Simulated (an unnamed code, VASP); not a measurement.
# CuI: VASP beside the unnamed code

The input INCAR:

```
  PREC = Accurate
  ENCUT = 520
  EDIFF = 1E-6
  ISMEAR = -1
  SIGMA = 0.05
  LREAL = F
  LASPH = T
  NELM = 150
  ALGO = Normal
  ISIF = 2
  LWAVE = F
  LCHARG = F
  MAGMOM = 0 0 0 0 0 0
  LORBIT = 11
  LSORBIT = T
  GGA_COMPAT = F
  LORBMOM = T
  LMAXMIX = 4
  GGA = PS
  NBANDS = 30
```

Contents of KPOINTS:

```
Automatic mesh
0
Gamma
  8 8 8
```

The input POSCAR:

```
CuI
1.0
    0.0000000000      2.9905287613      2.9905287613
    2.9905287613      0.0000000000      2.9905287613
    2.9905287613      2.9905287613      0.0000000000
I Cu
1 1
Direct
    0.0000000000      0.0000000000      0.0000000000
    0.7500000000      0.7500000000      0.7500000000
```

The input input.yaml:

```yaml
crystal:
  lattice:
    - [0.0, 2.9905287613, 2.9905287613]
    - [2.9905287613, 0.0, 2.9905287613]
    - [2.9905287613, 2.9905287613, 0.0]
  atoms:
    - { symbol: I, position: [0.0, 0.0, 0.0] }
    - { symbol: Cu, position: [0.75, 0.75, 0.75] }
hamiltonian:
  xc: pbesol
  pseudopotentials: { kind: paw_fr }
magnetization:
  noncollinear: true
  spin_orbit: true
kpoints:
  mp_grid: { grid: [8, 8, 8] }
scf:
  occupations: { method: fermi_dirac, width: 0.05 }
output:
  forces: true
  stress: true
  eigenvalues: true
```

Alike in both runs: task single point; functional PBEsol; k mesh 8 × 8 × 8; occupations fermi-dirac, width 0.05 eV; non-collinear spin, spin-orbit coupling.

|  | VASP | unnamed code |
| --- | --- | --- |
| version | VASP 6.6.1 | unnamed code |
| potentials or method | VASP PAW PBE potentials, release 64 (I, Cu) | unnamed-code PAW |
| plane-wave cutoff (eV) | 520 | 420 |
| valence electrons in the cell | 18 | 36 |

|  | VASP | unnamed code | unnamed code less VASP |
| --- | --- | --- | --- |
| pressure (GPa) | -0.8 | -0.9 | -0.15 |

VASP's potentials were made for PBE, not for PBEsol. With one functional, cell and mesh, what is left measures potentials, basis and numerics. VASP's potentials hold 18 valence electrons a cell and the unnamed code's 36, so a difference there can come from the potentials and not from the codes.

Run times:

|  | VASP | unnamed code |
| --- | --- | --- |
| wall time | not given | 10 s |
| run on | 1 core | 2 threads |
| processor | AMD EPYC 9R45 (Zen 5) | Arm Neoverse V1 |
| launch command | `mpirun -np 1 vasp_ncl > vasp.out` | `dft run input.yaml --threads 2 --pin off --max-ram 5120MiB --backend cpu --events-out ev --progress --plain --runs-dir out` |

Each run was timed once on a shared host, so it is rough. A run may also have computed things that aren't shown. The unnamed code was a development build.
